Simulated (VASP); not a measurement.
# Mn3Si (Fm-3m) in VASP: notebook

Mn3Si is run at these levels: LDA; tasks: single point.

Program: VASP 6.6.1. These are calculated values, not measurements. Logs are shortened: lines on timing, memory, paths and dates and some standing lists are left out, and cuts for length are marked.

### 1 The cell of the first run

It takes space group Fm-3m (No. 225, cubic). Conventional cell: a = 5.907 Å, b = 5.907 Å, c = 5.907 Å, α = 90.00°, β = 90.00°, γ = 90.00°. Mn (site symmetry m-3m) has 8 Mn at 2.56 Å and 6 Si at 2.95 Å within 3.4 Å. Within 3.4 Å of Mn (site symmetry -43m) lie 10 Mn at 2.56 to 2.95 Å and 4 Si at 2.56 Å. Si (site symmetry m-3m) has 14 Mn at 2.56 to 2.95 Å within 3.4 Å.

### 2 Single point, LDA (12.88 Å³/atom)

INCAR reads:

```
SYSTEM = Mn3Si
PREC     = Accurate       ! precision mode
ENCUT    = 520            ! plane-wave cutoff, eV
EDIFF    = 1E-6           ! SCF threshold, eV
ISMEAR   = -1             ! smearing method
SIGMA    = 0.05           ! smearing width, eV
LREAL    = .False.        ! projectors in reciprocal space
LASPH    = .True.         ! aspherical terms in the spheres
NELM     = 80             ! most SCF steps
ALGO     = Normal         ! electronic algorithm
ISIF     = 2              ! what is computed and relaxed
LWAVE    = .False.        ! write WAVECAR
LCHARG   = .False.        ! write CHGCAR
NBANDS   = 30             ! bands
```

KPOINTS reads:

```
regular mesh
0
Gamma
  10 10 10
  0 0 0
```

POSCAR reads:

```
Mn3Si
1.0
    0.0000000000      2.9533534103      2.9533534103
    2.9533534103      0.0000000000      2.9533534103
    2.9533534103      2.9533534103      0.0000000000
Mn Si
3 1
Direct
    0.5000000000      0.5000000000      0.5000000000
    0.2500000000      0.2500000000      0.2500000000
    0.7500000000      0.7500000000      0.7500000000
    0.0000000000      0.0000000000      0.0000000000
```

Potentials or basis: VASP PAW LDA potentials, release 64 (Mn_pv, Si).

The run is started by

```
$ cat potpaw_LDA.64/Mn_pv/POTCAR potpaw_LDA.64/Si/POTCAR > POTCAR
$ mpirun -np 1 vasp_std > vasp.out
```

OUTCAR:

```text
SYSTEM = Mn3Si
   PREC = Accurate
   ENCUT = 520
   EDIFF = 1E-6
   ISMEAR = -1
   LREAL = .False.
   LASPH = .True.
   NELM = 80
   ISIF = 2

 ion  position               nearest neighbor table
   1  0.500  0.500  0.500-   2 2.56   2 2.56   2 2.56   2 2.56   3 2.56   3 2.56   3 2.56   3 2.56
                             4 2.95   4 2.95   4 2.95   4 2.95   4 2.95   4 2.95
   2  0.250  0.250  0.250-   4 2.56   4 2.56   4 2.56   1 2.56   4 2.56   1 2.56   1 2.56   1 2.56
                             3 2.95   3 2.95   3 2.95   3 2.95   3 2.95   3 2.95
   3  0.750  0.750  0.750-   1 2.56   1 2.56   1 2.56   1 2.56   4 2.56   4 2.56   4 2.56   4 2.56
                             2 2.95   2 2.95   2 2.95   2 2.95   2 2.95   2 2.95
   4  0.000  0.000  0.000-   3 2.56   3 2.56   3 2.56   2 2.56   3 2.56   2 2.56   2 2.56   2 2.56
                             1 2.95   1 2.95   1 2.95   1 2.95   1 2.95   1 2.95

  LATTYP: Found a face centered cubic cell.
 ALAT       =     5.9067068206

  Lattice vectors:

 A1 = (   0.0000000000,   2.9533534103,   2.9533534103)
 A2 = (   2.9533534103,   0.0000000000,   2.9533534103)
 A3 = (   2.9533534103,   2.9533534103,   0.0000000000)

Analysis of symmetry for initial positions (statically):
=====================================================================
 Subroutine PRICEL returns:
 Original cell was already a primitive cell.

 Routine SETGRP: Setting up the symmetry group for a
 face centered cubic supercell.

 Subroutine GETGRP returns: Found 48 space group operations
 (whereof 48 operations were pure point group operations)
 out of a pool of 48 trial point group operations.

The static configuration has the point symmetry O_h .

Analysis of symmetry for dynamics (positions and initial velocities):
=====================================================================
 Subroutine PRICEL returns:
 Original cell was already a primitive cell.

 Routine SETGRP: Setting up the symmetry group for a
 face centered cubic supercell.

 Subroutine GETGRP returns: Found 48 space group operations
 (whereof 48 operations were pure point group operations)
 out of a pool of 48 trial point group operations.

The dynamic configuration has the point symmetry O_h .

 Subroutine INISYM returns: Found 48 space group operations
 (whereof 48 operations are pure point group operations),
 and found     1 'primitive' translations

----------------------------------------------------------------------------------------

                                     Primitive cell

  volume of cell :      51.5200

  direct lattice vectors                    reciprocal lattice vectors
     0.000000000  2.953353410  2.953353410    -0.169299075  0.169299075  0.169299075
     2.953353410  0.000000000  2.953353410     0.169299075 -0.169299075  0.169299075
     2.953353410  2.953353410  0.000000000     0.169299075  0.169299075 -0.169299075

  length of vectors
     4.176672447  4.176672447  4.176672447     0.293234599  0.293234599  0.293234599

  position of ions in fractional coordinates (direct lattice)
     0.500000000  0.500000000  0.500000000
     0.250000000  0.250000000  0.250000000
     0.750000000  0.750000000  0.750000000
     0.000000000  0.000000000  0.000000000

  ion indices of the primitive-cell ions
   primitive index   ion index
                 1           1
                 2           2
                 3           3
                 4           4

----------------------------------------------------------------------------------------

 KPOINTS: regular mesh

Automatic generation of k-mesh.
 Grid dimensions read from file:
 generate k-points for:   10   10   10

 Generating k-lattice:

  Cartesian coordinates                     Fractional coordinates (reciprocal lattice)
    -0.016929907  0.016929907  0.016929907     0.100000000  0.000000000  0.000000000
     0.016929907 -0.016929907  0.016929907     0.000000000  0.100000000  0.000000000
     0.016929907  0.016929907 -0.016929907     0.000000000  0.000000000  0.100000000

  Length of vectors
     0.029323460  0.029323460  0.029323460

  Shift w.r.t. Gamma in fractional coordinates (k-lattice)
     0.000000000  0.000000000  0.000000000

 Subroutine IBZKPT returns following result:
 ===========================================

 Found     47 irreducible k-points:

 Following reciprocal coordinates:
            Coordinates               Weight
  0.000000  0.000000  0.000000      1.000000
  0.100000  0.000000  0.000000      8.000000
  0.200000  0.000000  0.000000      8.000000
  0.300000  0.000000  0.000000      8.000000
  0.400000  0.000000  0.000000      8.000000
  0.500000  0.000000  0.000000      4.000000
[... 16 lines left out ...]
  0.300000  0.300000  0.000000      6.000000
  0.400000  0.300000  0.000000     24.000000
 [... further k-points ...]
   k-points           NKPTS =     47   k-points in BZ     NKDIM =     47   number of bands    NBANDS=     30
   number of dos      NEDOS =    301   number of ions     NIONS =      4
   total plane-waves  NPLWV =  32768
   dimension x,y,z NGX =    32 NGY =   32 NGZ =   32
   dimension x,y,z NGXF=    64 NGYF=   64 NGZF=   64
   ions per type =               3   1
   NGX,Y,Z   is equivalent  to a cutoff of  12.74, 12.74, 12.74 a.u.
   NGXF,Y,Z  is equivalent  to a cutoff of  25.47, 25.47, 25.47 a.u.
 SYSTEM =  Mn3Si
   PREC   = accura    normal or accurate (medium, high low for compatibility)
   ISTART =      0    job   : 0-new  1-cont  2-samecut
   ICHARG =      2    charge: 1-file 2-atom 10-const
   ISPIN  =      1    spin polarized calculation?
   LNONCOLLINEAR =      F non collinear calculations
   LSORBIT =      F    spin-orbit coupling
   LASPH  =      T    aspherical Exc in radial PAW
   ENCUT  =  520.0 eV  38.22 Ry    6.18 a.u.   7.77  7.77  7.77*2*pi/ulx,y,z
   NELM   =     80;   NELMIN=  2; NELMDL= -5     # of ELM steps
   EDIFF  = 0.1E-05   stopping-criterion for ELM
   LREAL  =      F    real-space projection
   EDIFFG = 0.1E-04   stopping-criterion for IOM
   NSW    =      0    number of steps for IOM
   IBRION =     -1    ionic relax: 0-MD 1-quasi-New 2-CG
   NFREE  =      0    steps in history (QN), initial steepest desc. (CG)
   ISIF   =      2    stress and relaxation
   ISYM   =      2    0-nonsym 1-usesym 2-fastsym
   POTIM  = 0.5000    time-step for ionic-motion
   TEBEG  =    0.0;   TEEND  =   0.0 temperature during run
   PSTRESS=    0.0 pullay stress
   NELECT =      43.0000    total number of electrons
   NUPDOWN=      -1.0000    fix difference up-down
   EMIN   =  10.00;   EMAX   =-10.00  energy-range for DOS
   EFERMI =   0.00;   METHOD = LEGACY
   ISMEAR =    -1;   SIGMA  =   0.05  broadening in eV -4-tet -1-fermi 0-gaus
   EFERMI_NEDOS =   21; number of points for ismear=-14 and -15
   IALGO  =     38    algorithm
   IMIX   =      4    mixing-type and parameters
     AMIX     =   0.40;   BMIX     =  1.00
     AMIX_MAG =   1.60;   BMIX_MAG =  1.00
  volume/ion in A,a.u.               =      12.88        86.92
  Fermi-wavevector in a.u.,A,eV,Ry     =   1.541365  2.912758 32.324815  2.375807
  Thomas-Fermi vector in A             =   2.647321
   LORBIT       =      0    0 simple, 1 ext, 2 COOP (PROOUT), +10 PAW based schemes
   GGA     = CA    functional components
   LHFCALC =     F    Hartree Fock is set to
   AEXX    =    0.0000 exact exchange contribution
   IVDW    =     0    specifies the selected vdW correction
   LEPSILON=     F    determine dielectric tensor
   LRPA    =     F    only Hartree local field effects (RPA)
 non-spin polarized calculation
  energy-cutoff  :      520.00
  volume of cell :       51.52
 maximum number of plane-waves:      1411
   NGX = 15   NGY = 15   NGZ = 15

 number of electron      42.9999990 magnetization

 Free energy of the ion-electron system (eV)
  ---------------------------------------------------
  ext. energy  EPLUGINS =         0.00000000
  ---------------------------------------------------
  free energy    TOTEN  =       -35.89962804 eV

  energy without entropy =      -35.82861391  energy(sigma->0) =      -35.86412098

 E-fermi :   8.8865     XC(G=0): -12.8924

 val. band max:        8.8763632266   @ k =   0.3000   0.2000   0.0000
 cond. band min:       8.8884144668   @ k =   0.5000   0.4000   0.0000
 fundamental gap:      0.0120512402
 Fermi energy:         8.8865028838

 k-point     1 :       0.0000    0.0000    0.0000
  band No.  band energies     occupation
      1     -38.9409      2.00000
      2     -38.9409      2.00000
      3     -38.9409      2.00000
      4     -38.5168      2.00000
      5     -38.5168      2.00000
      6     -38.5168      2.00000
[... 22 lines left out ...]
     29      12.9153      0.00000
     30      14.5953      0.00000

 k-point     2 :       0.1000    0.0000    0.0000
  band No.  band energies     occupation
      1     -38.9421      2.00000
      2     -38.9421      2.00000
      3     -38.9412      2.00000
      4     -38.5145      2.00000
      5     -38.5145      2.00000
      6     -38.5118      2.00000
[... 22 lines left out ...]
     29      12.9422      0.00000
     30      14.2396      0.00000

 k-point     3 :       0.2000    0.0000    0.0000
  band No.  band energies     occupation
      1     -38.9454      2.00000
      2     -38.9454      2.00000
      3     -38.9416      2.00000
      4     -38.5082      2.00000
      5     -38.5082      2.00000
      6     -38.4990      2.00000
[... 22 lines left out ...]
     29      12.8296      0.00000
     30      14.5025      0.00000

 k-point     4 :       0.3000    0.0000    0.0000
  band No.  band energies     occupation
      1     -38.9493      2.00000
      2     -38.9493      2.00000
      3     -38.9411      2.00000
      4     -38.4998      2.00000
      5     -38.4998      2.00000
      6     -38.4837      2.00000
[... 616 lines left out ...]
     29      12.8214      0.00000
     30      15.1056      0.00000

 k-point    23 :       0.3000    0.3000    0.0000
  band No.  band energies     occupation
      1     -38.9600      2.00000
      2     -38.9600      2.00000
      3     -38.9265      2.00000
      4     -38.4970      2.00000
      5     -38.4920      2.00000
      6     -38.4920      2.00000
[... 22 lines left out ...]
     29      13.1110      0.00000
     30      14.1275      0.00000

 k-point    24 :       0.4000    0.3000    0.0000
  band No.  band energies     occupation
      1     -38.9634      2.00000
      2     -38.9626      2.00000
      3     -38.9250      2.00000
      4     -38.5110      2.00000
      5     -38.4844      2.00000
      6     -38.4843      2.00000
[... 22 lines left out ...]
     29      13.1823      0.00000
     30      14.3411      0.00000

 [... further k-points ...]
[... 5 lines left out ...]
  --------------------------------------------------------------------------------------
  -------------------------------------------------------------------------------------
  Total      -13.4234626    -13.4234626    -13.4234626     -0.0000000     -0.0000000      0.0000000
  in kB     -417.4446376   -417.4446376   -417.4446376     -0.0000000     -0.0000000      0.0000000
  external PRESSURE =    -417.4446376 kB  Pullay stress =       0.0000000 kB

 VOLUME and BASIS-vectors are now :
 -----------------------------------------------------------------------------
  energy-cutoff  :      520.00
  volume of cell :       51.52
      direct lattice vectors                 reciprocal lattice vectors
     0.000000000  2.953353410  2.953353410    -0.169299075  0.169299075  0.169299075
     2.953353410  0.000000000  2.953353410     0.169299075 -0.169299075  0.169299075
     2.953353410  2.953353410  0.000000000     0.169299075  0.169299075 -0.169299075

 POSITION                                       TOTAL-FORCE (eV/Angst)
 -----------------------------------------------------------------------------------
      2.95335      2.95335      2.95335         0.000000     -0.000000      0.000000
      1.47668      1.47668      1.47668        -0.000000     -0.000000     -0.000000
      4.43003      4.43003      4.43003         0.000000      0.000000      0.000000
      0.00000      0.00000      0.00000         0.000000     -0.000000      0.000000
 -----------------------------------------------------------------------------------
    total drift:                               -0.000000     -0.000000      0.000000

  FREE ENERGIE OF THE ION-ELECTRON SYSTEM (eV)
  ---------------------------------------------------
  free  energy   TOTEN  =       -35.8996280423 eV

  energy  without entropy=      -35.8286139117  energy(sigma->0) =      -35.86412098
```

Wall time 64 s (1 thread of Intel Xeon Platinum 8488C (Sapphire Rapids), shared host); peak memory 0.18 GiB.

Results:

```
Free energy            : -35.8996 eV
Pressure               : -41.7 GPa
Band gap on the k mesh : zero (an odd number of electrons rules out a gap without spin polarisation)
```

Caveat: the cell stands under tension; the run has no spin polarisation. Spin polarisation is off, so any magnetic state and its effect on volume and gap are missing.

[end of part 1 of 3]
